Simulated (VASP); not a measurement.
# BP in VASP: a series of runs, part 2 of 2

VASP 6.6.1. The steps go on from the part before.

## 4. Single point, PBE

This run uses another cell than the first one.

The input, INCAR:

```
ALGO = Normal
DIPOL = 0.5 0.5 0.500
EDIFF = 1E-6
ENCUT = 420
GGA = PE
GGA_COMPAT = F
IDIPOL = 3
ISIF = 2
ISMEAR = 0
LASPH = T
LCHARG = T
LDIPOL = T
LELF = T
LREAL = F
LVACPOTAV = T
LVHAR = T
LWAVE = F
NBANDS = 11
NELM = 120
NELMDL = -8
PREC = Accurate
SIGMA = 0.02
```

The input, KPOINTS:

```
k-points
0
Gamma
  12 12 1
```

The input, POSCAR:

```
BP
1.0
    3.2210000000      0.0000000000      0.0000000000
   -1.6105000000      2.7894678256      0.0000000000
    0.0000000000      0.0000000000     28.0000000000
B P
1 1
Direct
    0.3333333333      0.6666666667      0.5000000000
    0.6666666667      0.3333333333      0.5000000000
```

Potentials or basis: VASP PAW PBE potentials, release 64 (B, P).

Launch:

```console
> cat potpaw_PBE.64/B/POTCAR potpaw_PBE.64/P/POTCAR > POTCAR
> mpirun -np 1 vasp_std > vasp.out
```

OUTCAR:

```text
EDIFF = 1E-6
   ENCUT = 420
   GGA = PE
   ISIF = 2
   ISMEAR = 0
   LASPH = T
   LREAL = F
   NELM = 120
   NELMDL = -8
   PREC = Accurate

 ion  position               nearest neighbor table
   1  0.333  0.667  0.500-   2 1.86   2 1.86   2 1.86
   2  0.667  0.333  0.500-   1 1.86   1 1.86   1 1.86

  LATTYP: Found a hexagonal cell.
 ALAT       =     3.2210000000
 C/A-ratio  =     8.6929524992

  Lattice vectors:

 A1 = (   3.2210000000,   0.0000000000,   0.0000000000)
 A2 = (  -1.6105000000,   2.7894678256,   0.0000000000)
 A3 = (   0.0000000000,   0.0000000000,  28.0000000000)

Analysis of symmetry for initial positions (statically):
=====================================================================
 Subroutine PRICEL returns:
 Original cell was already a primitive cell.

 Routine SETGRP: Setting up the symmetry group for a
 hexagonal supercell.

 Subroutine GETGRP returns: Found 12 space group operations
 (whereof 12 operations were pure point group operations)
 out of a pool of 24 trial point group operations.

The static configuration has the point symmetry D_3h.

Analysis of symmetry for dynamics (positions and initial velocities):
=====================================================================
 Subroutine PRICEL returns:
 Original cell was already a primitive cell.

 Routine SETGRP: Setting up the symmetry group for a
 hexagonal supercell.

 Subroutine GETGRP returns: Found 12 space group operations
 (whereof 12 operations were pure point group operations)
 out of a pool of 24 trial point group operations.

The dynamic configuration has the point symmetry D_3h.

 Subroutine INISYM returns: Found 12 space group operations
 (whereof 12 operations are pure point group operations),
 and found     1 'primitive' translations

----------------------------------------------------------------------------------------

                                     Primitive cell

  volume of cell :     251.5765

[... 114 lines left out ...]
 Gauss-broadening in eV      SIGMA  =   0.02
  energy-cutoff  :      420.00
  volume of cell :      251.58
 maximum number of plane-waves:      5001
 NGX is ok and might be reduce to    24
   NGX = 11   NGY = 11   NGZ = 93

 number of electron       7.9999999 magnetization

 dipolmoment           0.000000      0.000000      0.000000 electrons x Angstroem

 Free energy of the ion-electron system (eV)
  ---------------------------------------------------
  ext. energy  EPLUGINS =         0.00000000
  ---------------------------------------------------
  free energy    TOTEN  =       -12.17054525 eV

  energy without entropy =      -12.17054525  energy(sigma->0) =      -12.17054525

 E-fermi :  -3.8615     XC(G=0):  -1.5433

 val. band max:       -3.9990806401   @ k =   0.3333   0.3333   0.0000
 cond. band min:      -3.0842191415   @ k =   0.3333   0.3333   0.0000
 fundamental gap:      0.9148614986
 Fermi energy:        -3.8614936105

 k-point     1 :       0.0000    0.0000    0.0000
  band No.  band energies     occupation
      1     -17.6285      2.00000
      2      -8.0992      2.00000
      3      -5.6439      2.00000
      4      -5.6439      2.00000
      5      -0.2116      0.00000
      6       0.6509      0.00000
      7       0.6509      0.00000
      8       0.8964      0.00000
      9       1.1646      0.00000
     10       1.4864      0.00000
     11       1.5782      0.00000
[... 239 lines left out ...]
 k-point    19 :       0.3333    0.3333    0.0000
  band No.  band energies     occupation
      1     -14.2308      2.00000
      2     -11.8757      2.00000
      3     -10.2103      2.00000
      4      -3.9991      2.00000
      5      -3.0842      0.00000
      6       2.4105      0.00000
      7       3.2709      0.00000
      8       4.4774      0.00000
      9       5.5478      0.00000
     10       6.5860      0.00000
     11       6.6752      0.00000

------------------------ aborting loop because EDIFF is reached ----------------------------------------

 vacuum level on the upper side and lower side of the slab       (xc-potential included)        -0.132        -0.132

  FORCE on cell =-STRESS in cart. coord.  units (eV):
  Direction    XX          YY          ZZ          XY          YZ          ZX
  --------------------------------------------------------------------------------------
  -------------------------------------------------------------------------------------
  Total       -0.2679356     -0.2679356     -0.0038304      0.0000000      0.0000000     -0.0000000
  in kB       -1.7063610     -1.7063610     -0.0243938      0.0000000      0.0000000     -0.0000000
  external PRESSURE =      -1.1457053 kB  Pullay stress =       0.0000000 kB

 VOLUME and BASIS-vectors are now :
 -----------------------------------------------------------------------------
  energy-cutoff  :      420.00
  volume of cell :      251.58
      direct lattice vectors                 reciprocal lattice vectors
     3.221000000  0.000000000  0.000000000     0.310462589  0.179245659  0.000000000
    -1.610500000  2.789467826  0.000000000     0.000000000  0.358491319  0.000000000
     0.000000000  0.000000000 28.000000000     0.000000000  0.000000000  0.035714286

 POSITION                                       TOTAL-FORCE (eV/Angst)
 -----------------------------------------------------------------------------------
     -0.00000      1.85965     14.00000         0.000000      0.000000      0.000000
      1.61050      0.92982     14.00000        -0.000000      0.000000      0.000000
 -----------------------------------------------------------------------------------
    total drift:                               -0.000000      0.000000      0.000000

  FREE ENERGIE OF THE ION-ELECTRON SYSTEM (eV)
  ---------------------------------------------------
  free  energy   TOTEN  =       -12.1705452530 eV

  energy  without entropy=      -12.1705452530  energy(sigma->0) =      -12.17054525

 vacuum level on the upper side and lower side of the slab         1.144         1.144
```

OSZICAR:

```text
N       E                     dE             d eps       ncg     rms          rms(c)
DAV:   1     0.496383849447E+02    0.49638E+02   -0.21882E+03   418   0.394E+02
DAV:   2    -0.823556378981E+01   -0.57874E+02   -0.50510E+02   612   0.831E+01
DAV:   3    -0.129468471012E+02   -0.47113E+01   -0.47061E+01   621   0.336E+01
[... 17 lines left out ...]
DAV:  21    -0.121705322468E+02   -0.73575E-05   -0.33460E-07   620   0.186E-03    0.777E-04
DAV:  22    -0.121705423379E+02   -0.10091E-04   -0.34110E-07   540   0.169E-03    0.272E-04
DAV:  23    -0.121705434987E+02   -0.11608E-05   -0.50892E-09   598   0.330E-04    0.342E-04
DAV:  24    -0.121705450764E+02   -0.15777E-05   -0.11677E-08   482   0.325E-04    0.166E-04
DAV:  25    -0.121705452530E+02   -0.17661E-06   -0.51191E-10   564   0.739E-05
   1 F= -.12170545E+02 E0= -.12170545E+02  d E =-.438459E-24
```

Wall time 36 s (1 thread of Intel Xeon 6975P-C (Granite Rapids), shared host); peak memory 0.32 GiB.

What came out:

| Item | Value |
| --- | --- |
| Free energy | -12.1705 eV |
| Band gap on the k mesh | 0.91 eV |
| Ionisation potential of the upper face | 5.14 eV |

Levels at points of the mesh, in eV from the valence-band top:
| k point | band 1 | band 2 | band 3 | band 4 | band 5 | band 6 | band 7 | band 8 | band 9 |
| --- | --- | --- | --- | --- | --- | --- | --- | --- | --- |
| (0.00, 0.00, 0.00) | -13.63 | -4.10 | -1.64 | -1.64 | 3.79 | 4.65 | 4.65 | 4.90 | 5.16 |
| (0.50, 0.00, 0.00) | -10.87 | -8.28 | -3.62 | -1.04 | 1.49 | 2.83 | 7.85 | 8.79 | 9.32 |

## 5. The runs side by side

```csv
cell,gap on the mesh (eV)
"a = 3.097, b = 3.097, c = 28.000 Å, angles 90.0, 90.0, 120.0°, 2 atoms",0.78
"a = 3.159, b = 3.159, c = 28.000 Å, angles 90.0, 90.0, 120.0°, 2 atoms",0.85
"a = 3.221, b = 3.221, c = 28.000 Å, angles 90.0, 90.0, 120.0°, 2 atoms",0.91
```

Alike in all rows: task single point; level PBE; potentials or basis VASP PAW PBE potentials, release 64 (B, P); no spin polarisation; k mesh 12 × 12 × 1; cutoff (eV) 420; smearing gaussian 0.02 eV.

Caveats: semilocal functionals underestimate gaps, and a narrow one can read as zero (at least some runs).

Total energies depend on the potentials used, so only differences within one code and one set of settings carry meaning.
